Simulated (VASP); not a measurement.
# PbC (P4/mmm) in VASP: notebook

Runs on PbC. Level: PBE. Tasks: relaxation of cell and atoms.

All numbers are computed with VASP 6.6.1; they aren't measurements. Logs are shortened: lines on timing, memory, paths and dates and some standing lists are left out, and cuts for length are marked.

### Step 1. The cell of the first run

The structure is tetragonal, space group P4/mmm (No. 123). Conventional cell: a = 4.133 Å, b = 4.133 Å, c = 2.945 Å, α = 90.00°, β = 90.00°, γ = 90.00°. Within 3.9 Å of Pb (site symmetry 4/mmm) lie 2 Pb at 2.95 Å and 8 C at 3.27 Å. C (site symmetry 4/mmm) has 2 C at 2.95 Å and 8 Pb at 3.27 Å within 3.9 Å.

The cell was generated, and may not be a known phase.

### Step 2. Relaxation of cell and atoms, PBE

File INCAR:

```
SYSTEM = PbC
  PREC = Accurate
  ENCUT = 600
  EDIFF = 1E-7
  ISMEAR = 0
  SIGMA = 0.2
  LREAL = .False.
  LASPH = .True.
  NELM = 120
  ALGO = Normal
  ISIF = 3
  LWAVE = .False.
  LCHARG = .False.
  GGA = PE
  IBRION = 2
  NSW = 36
  EDIFFG = -0.08
  GGA_COMPAT = .False.
  NELMIN = 4
```

File KPOINTS:

```
regular mesh
0
Gamma
  5 5 7
  0 0 0
```

File POSCAR:

```
PbC
1.0
    4.1332146800      0.0000000000      0.0000000000
    0.0000000000      4.1332146800      0.0000000000
    0.0000000000      0.0000000000      2.9450753700
Pb C
1 1
Direct
    0.5000000000      0.5000000000      0.5000000000
    0.0000000000      0.0000000000      0.0000000000
```

Potentials or basis: VASP PAW PBE potentials, release 64 (Pb_d, C).

On the command line:

```
> cat potpaw_PBE.64/Pb_d/POTCAR potpaw_PBE.64/C/POTCAR > POTCAR
> mpirun -np 1 vasp_std > vasp.out
```

OUTCAR:

```text
SYSTEM = PbC
   PREC = Accurate
   ENCUT = 600
   EDIFF = 1E-7
   ISMEAR = 0
   LREAL = .False.
   LASPH = .True.
   NELM = 120
   ISIF = 3
   GGA = PE
   IBRION = 2
   NSW = 36
   EDIFFG = -0.08
   NELMIN = 4

 ion  position               nearest neighbor table
   1  0.500  0.500  0.500-
   2  0.000  0.000  0.000-

  LATTYP: Found a simple tetragonal cell.
 ALAT       =     4.1332146800
 C/A-ratio  =     0.7125386891

  Lattice vectors:

 A1 = (   4.1332146800,   0.0000000000,   0.0000000000)
 A2 = (   0.0000000000,   4.1332146800,   0.0000000000)
 A3 = (   0.0000000000,   0.0000000000,   2.9450753700)

Analysis of symmetry for initial positions (statically):
=====================================================================
 Subroutine PRICEL returns:
 Original cell was already a primitive cell.

 Routine SETGRP: Setting up the symmetry group for a
 simple tetragonal supercell.

 Subroutine GETGRP returns: Found 16 space group operations
 (whereof 16 operations were pure point group operations)
 out of a pool of 16 trial point group operations.

The static configuration has the point symmetry D_4h.

Analysis of symmetry for dynamics (positions and initial velocities):
=====================================================================
 Subroutine PRICEL returns:
 Original cell was already a primitive cell.

 Routine SETGRP: Setting up the symmetry group for a
 simple tetragonal supercell.

 Subroutine GETGRP returns: Found 16 space group operations
 (whereof 16 operations were pure point group operations)
 out of a pool of 16 trial point group operations.

The dynamic configuration has the point symmetry D_4h.

 Subroutine INISYM returns: Found 16 space group operations
 (whereof 16 operations are pure point group operations),
 and found     1 'primitive' translations

----------------------------------------------------------------------------------------

                                     Primitive cell

  volume of cell :      50.3121

  direct lattice vectors                    reciprocal lattice vectors
     4.133214680  0.000000000  0.000000000     0.241942429  0.000000000  0.000000000
     0.000000000  4.133214680  0.000000000     0.000000000  0.241942429  0.000000000
     0.000000000  0.000000000  2.945075370     0.000000000  0.000000000  0.339549884

  length of vectors
     4.133214680  4.133214680  2.945075370     0.241942429  0.241942429  0.339549884

  position of ions in fractional coordinates (direct lattice)
     0.500000000  0.500000000  0.500000000
     0.000000000  0.000000000  0.000000000

  ion indices of the primitive-cell ions
   primitive index   ion index
                 1           1
                 2           2

----------------------------------------------------------------------------------------

 KPOINTS: regular mesh

Automatic generation of k-mesh.
 Grid dimensions read from file:
 generate k-points for:    5    5    7

 Generating k-lattice:

  Cartesian coordinates                     Fractional coordinates (reciprocal lattice)
     0.048388486  0.000000000  0.000000000     0.200000000  0.000000000  0.000000000
     0.000000000  0.048388486  0.000000000     0.000000000  0.200000000  0.000000000
     0.000000000  0.000000000  0.048507126     0.000000000  0.000000000  0.142857143

  Length of vectors
     0.048388486  0.048388486  0.048507126

  Shift w.r.t. Gamma in fractional coordinates (k-lattice)
     0.000000000  0.000000000  0.000000000

 Subroutine IBZKPT returns following result:
 ===========================================

 Found     24 irreducible k-points:

 Following reciprocal coordinates:
            Coordinates               Weight
  0.000000  0.000000  0.000000      1.000000
  0.200000  0.000000  0.000000      4.000000
  0.400000  0.000000  0.000000      4.000000
  0.200000  0.200000  0.000000      4.000000
  0.400000  0.200000  0.000000      8.000000
  0.400000  0.400000  0.000000      4.000000
[... 16 lines left out ...]
  0.400000  0.200000  0.428571     16.000000
  0.400000  0.400000  0.428571      8.000000
   k-points           NKPTS =     24   k-points in BZ     NKDIM =     24   number of bands    NBANDS=     13
   number of dos      NEDOS =    301   number of ions     NIONS =      2
   total plane-waves  NPLWV =  31104
   dimension x,y,z NGX =    36 NGY =   36 NGZ =   24
   dimension x,y,z NGXF=    72 NGYF=   72 NGZF=   48
   ions per type =               1   1
   NGX,Y,Z   is equivalent  to a cutoff of  14.48, 14.48, 13.55 a.u.
   NGXF,Y,Z  is equivalent  to a cutoff of  28.96, 28.96, 27.10 a.u.
 SYSTEM =  PbC
   PREC   = accura    normal or accurate (medium, high low for compatibility)
   ISTART =      0    job   : 0-new  1-cont  2-samecut
   ICHARG =      2    charge: 1-file 2-atom 10-const
   ISPIN  =      1    spin polarized calculation?
   LNONCOLLINEAR =      F non collinear calculations
   LSORBIT =      F    spin-orbit coupling
   LASPH  =      T    aspherical Exc in radial PAW
   ENCUT  =  600.0 eV  44.10 Ry    6.64 a.u.   8.26  8.26  5.88*2*pi/ulx,y,z
   NELM   =    120;   NELMIN=  4; NELMDL= -5     # of ELM steps
   EDIFF  = 0.1E-06   stopping-criterion for ELM
   LREAL  =      F    real-space projection
   EDIFFG = -.8E-01   stopping-criterion for IOM
   NSW    =     36    number of steps for IOM
   IBRION =      2    ionic relax: 0-MD 1-quasi-New 2-CG
   NFREE  =      1    steps in history (QN), initial steepest desc. (CG)
   ISIF   =      3    stress and relaxation
   ISYM   =      2    0-nonsym 1-usesym 2-fastsym
   POTIM  = 0.5000    time-step for ionic-motion
   TEBEG  =    0.0;   TEEND  =   0.0 temperature during run
   PSTRESS=    0.0 pullay stress
   NELECT =      18.0000    total number of electrons
   NUPDOWN=      -1.0000    fix difference up-down
   EMIN   =  10.00;   EMAX   =-10.00  energy-range for DOS
   EFERMI =   0.00;   METHOD = LEGACY
   ISMEAR =     0;   SIGMA  =   0.20  broadening in eV -4-tet -1-fermi 0-gaus
   EFERMI_NEDOS =   21; number of points for ismear=-14 and -15
   IALGO  =     38    algorithm
   IMIX   =      4    mixing-type and parameters
     AMIX     =   0.40;   BMIX     =  1.00
     AMIX_MAG =   1.60;   BMIX_MAG =  1.00
  volume/ion in A,a.u.               =      25.16       169.76
  Fermi-wavevector in a.u.,A,eV,Ry     =   1.162184  2.196209 18.377003  1.350672
  Thomas-Fermi vector in A             =   2.298748
   LORBIT       =      0    0 simple, 1 ext, 2 COOP (PROOUT), +10 PAW based schemes
   GGA     = PE    functional components
   LHFCALC =     F    Hartree Fock is set to
   AEXX    =    0.0000 exact exchange contribution
   IVDW    =     0    specifies the selected vdW correction
   LEPSILON=     F    determine dielectric tensor
   LRPA    =     F    only Hartree local field effects (RPA)
 conjugate gradient relaxation of ions
 non-spin polarized calculation
 Gauss-broadening in eV      SIGMA  =   0.20
  energy-cutoff  :      600.00
  volume of cell :       50.31
 maximum number of plane-waves:      1688
 NGX is ok and might be reduce to    36
   NGX = 17   NGY = 17   NGZ = 11

--------------------------------------- Ionic step        1  -------------------------------------------

 number of electron      18.0000000 magnetization

 Free energy of the ion-electron system (eV)
  ---------------------------------------------------
  ext. energy  EPLUGINS =         0.00000000
  ---------------------------------------------------
  free energy    TOTEN  =        -7.10318245 eV

  energy without entropy =       -7.06267458  energy(sigma->0) =       -7.08292851

 E-fermi :   3.7502     XC(G=0):  -9.3652

 val. band max:        3.7223270806   @ k =   0.2000   0.0000   0.2857
 cond. band min:       3.7552640723   @ k =   0.4000   0.4000   0.2857
 fundamental gap:      0.0329369917
 Fermi energy:         3.7502224733

 k-point     1 :       0.0000    0.0000    0.0000
  band No.  band energies     occupation
      1     -13.6809      2.00000
      2     -13.0385      2.00000
      3     -12.9672      2.00000
      4     -12.8253      2.00000
      5     -12.8253      2.00000
      6      -7.2388      2.00000
      7      -3.1204      2.00000
      8       2.4939      2.00000
      9       2.4939      2.00000
     10       6.0513      0.00000
     11       7.9520      0.00000
     12       7.9520      0.00000
     13       9.2991      0.00000
[... 467 lines left out ...]
  FREE ENERGIE OF THE ION-ELECTRON SYSTEM (eV)
  ---------------------------------------------------
  free  energy   TOTEN  =        -7.9677837336 eV

  energy  without entropy=       -7.9196563652  energy(sigma->0) =       -7.94372005

[... ionic steps 4 to 8 ...]

--------------------------------------- Ionic step        9  -------------------------------------------

 number of electron      17.9999999 magnetization

------------------------ aborting loop because EDIFF is reached ----------------------------------------

  FORCE on cell =-STRESS in cart. coord.  units (eV):
  Direction    XX          YY          ZZ          XY          YZ          ZX
  --------------------------------------------------------------------------------------
  -------------------------------------------------------------------------------------
  Total       -0.2182955     -0.2182955     -0.1927761      0.0000000      0.0000000      0.0000000
  in kB       -9.9725858     -9.9725858     -8.8067592      0.0000000      0.0000000      0.0000000
  external PRESSURE =      -9.5839770 kB  Pullay stress =       0.0000000 kB
[... 57 lines left out ...]
  energy  without entropy=       -8.2082420233  energy(sigma->0) =       -8.22340713

--------------------------------------- Ionic step       11  -------------------------------------------

 number of electron      17.9999998 magnetization

 Free energy of the ion-electron system (eV)
  ---------------------------------------------------
  ext. energy  EPLUGINS =         0.00000000
  ---------------------------------------------------
  free energy    TOTEN  =        -8.23954148 eV

  energy without entropy =       -8.21133439  energy(sigma->0) =       -8.22543793

 E-fermi :   7.6768     XC(G=0): -11.2085

 val. band max:        7.6493180927   @ k =   0.2000   0.0000   0.0000
 cond. band min:       7.7831586823   @ k =   0.4000   0.4000   0.1429
 fundamental gap:      0.1338405896
 Fermi energy:         7.6767759181

 k-point     1 :       0.0000    0.0000    0.0000
  band No.  band energies     occupation
      1      -9.5074      2.00000
      2      -9.3994      2.00000
      3      -8.8751      2.00000
      4      -8.8751      2.00000
      5      -8.8702      2.00000
      6      -5.8059      2.00000
      7       3.5137      2.00000
      8       6.5471      2.00000
      9       7.2113      1.99900
     10       7.2113      1.99900
     11      15.3825      0.00000
     12      15.9787      0.00000
     13      16.4250      0.00000
[... 395 lines left out ...]
  FREE ENERGIE OF THE ION-ELECTRON SYSTEM (eV)
  ---------------------------------------------------
  free  energy   TOTEN  =        -8.2395414785 eV

  energy  without entropy=       -8.2113343894  energy(sigma->0) =       -8.22543793

 reached required accuracy - stopping structural energy minimisation
```

It took 2.4 min on 1 thread of Intel Xeon (Emerald Rapids), shared host; peak memory 0.2 GiB.

Results:

| Item | Value |
| --- | --- |
| Free energy | -8.2395 eV |
| Relaxed volume | 17.21 Å³/atom |
| Relaxed cell | a = 3.208 Å, b = 3.208 Å, c = 3.345 Å, α = 90.00°, β = 90.00°, γ = 90.00° |
| Space group after relaxing (to 0.1 Å) | P4/mmm (No. 123) |
| Energy gained by relaxing | 568.2 meV/atom |
| Ionic steps | 11 |
| Pressure after relaxing | 0.5 GPa |
| Band gap on the k mesh | zero (bands 9 and 10 overlap by 2.59 eV) |

Step by step:
```
step  energy change (eV)  largest force (eV/Å)  pressure (GPa)  volume (Å³)
   1              0.0000                0.0000           -8.51        50.31
   2             -0.6702                0.0000           -5.16        41.06
   3             -0.8646                0.0000            0.80        36.25
   4             -0.8839                0.0000            4.13        34.50
   5             -1.0975                0.0000            0.24        34.94
   6             -1.1226                0.0000           -0.50        35.01
   7             -1.1285                0.0000           -1.00        35.09
   8             -1.1348                0.0000           -0.90        35.06
   9             -1.1356                0.0000           -0.96        35.07
  10             -1.1354                0.0000           -0.94        35.07
  11             -1.1364                0.0000            0.46        34.42
```

Final structure:
```
Pb C
1.0
     3.20783    0.00000    0.00000
     0.00000    3.20783    0.00000
     0.00000    0.00000    3.34489
Pb C
1 1
Cartesian
  1.6039 1.6039 1.6724
  0.0000 0.0000 0.0000
```

Caveat: the volume moved by over 15 % at a fixed basis, so the end points are rough; spin-orbit coupling is left out, which moves the levels of the heavy elements.

### Step 3. Relaxation of cell and atoms, PBE

This run uses another cell than the first one, of 26.99 Å³/atom.

File INCAR:

```
SYSTEM = PbC
  PREC = Accurate
  ENCUT = 600
  EDIFF = 1E-7
  ISMEAR = 0
  SIGMA = 0.2
  LREAL = .FALSE.
  LASPH = .TRUE.
  NELM = 120
  ALGO = Normal
  ISIF = 3
  LWAVE = .FALSE.
  LCHARG = .FALSE.
  GGA = PE
  IBRION = 2
  NSW = 36
  EDIFFG = -0.08
  GGA_COMPAT = .FALSE.
  NELMIN = 4
```

File KPOINTS:

```
Automatic mesh
0
G
  6 6 5
  0 0 0
```

File POSCAR:

```
PbC
1.0
    3.5436420900      0.0000000000      0.0000000000
    0.0000000000      3.5436420900      0.0000000000
    0.0000000000      0.0000000000      4.2987288500
Pb C
1 1
Direct
    0.0000000000      0.0000000000      0.0000000000
    0.0000000000      0.0000000000      0.5000000000
```

Potentials or basis: VASP PAW PBE potentials, release 64 (Pb_d, C).

On the command line:

```
> cat potpaw_PBE.64/Pb_d/POTCAR potpaw_PBE.64/C/POTCAR > POTCAR
> mpirun -np 1 vasp_std > vasp.out
```

Wall time 6.8 min (1 thread of Intel Xeon 8481C, shared host); peak memory 0.2 GiB.

The run converged. Its results:

```
Free energy                           : -7.2800 eV
Relaxed volume                        : 22.85 Å³/atom
Relaxed cell                          : a = 3.104 Å, b = 3.104 Å, c = 4.742 Å, α = 90.00°, β = 90.00°, γ = 90.00°
Space group after relaxing (to 0.1 Å) : P4/mmm (No. 123)
Energy gained by relaxing             : 132.9 meV/atom
Ionic steps                           : 14
Pressure after relaxing               : -0.2 GPa
Band gap on the k mesh                : zero (bands 9 and 10 overlap by 3.65 eV)
```

Stress tensor (GPa, compression positive):
```
-0.16  0.00  0.00
 0.00 -0.16  0.00
 0.00  0.00 -0.29
```

Step by step:
```
step  energy change (eV)  largest force (eV/Å)  pressure (GPa)  volume (Å³)
   1              0.0000                0.0000            0.97        53.98
   2             -0.0609                0.0000            0.17        55.24
   3             -0.1023                0.0000           -1.30        56.47
   4             -0.0398                0.0000           -5.06        58.82
   5             -0.1071                0.0000           -1.92        56.91
   6             -0.1383                0.0000           -2.83        55.42
   7             -0.1552                0.0000           -3.65        54.03
   8             -0.1841                0.0000           -3.33        52.46
   9             -0.2524                0.0000           -1.83        47.89
  10             -0.1323                0.0000            6.93        39.42
  11             -0.2633                0.0000           -0.90        46.26
  12             -0.2645                0.0000           -0.41        45.55
  13             -0.2655                0.0000           -0.27        45.65
  14             -0.2657                0.0000           -0.20        45.69
```

Final structure:
```
CELL_PARAMETERS angstrom
3.10414 0.00000 0.00000
0.00000 3.10414 0.00000
0.00000 0.00000 4.74205
ATOMIC_POSITIONS crystal
Pb 0.00000 0.00000 0.00000
C 0.00000 0.00000 0.50000
```

Levels at points of the mesh, in eV from the Fermi level:
```tsv
k point	band 7	band 8	band 9	band 10	band 11	band 12
(0.00, 0.00, 0.00)	-6.47	-4.22	1.07	1.07	6.40	7.70
(0.50, 0.00, 0.00)	-4.69	-4.30	-3.11	-0.05	1.52	6.73
(0.50, 0.50, 0.00)	-2.52	-2.52	-2.48	-2.24	1.35	1.35
```

Caveat: the volume moved by over 15 % at a fixed basis, so the end points are rough; spin-orbit coupling is left out, which moves the levels of the heavy elements.

The gap in the log of VASP goes by the Fermi energy; the results here count the filled bands.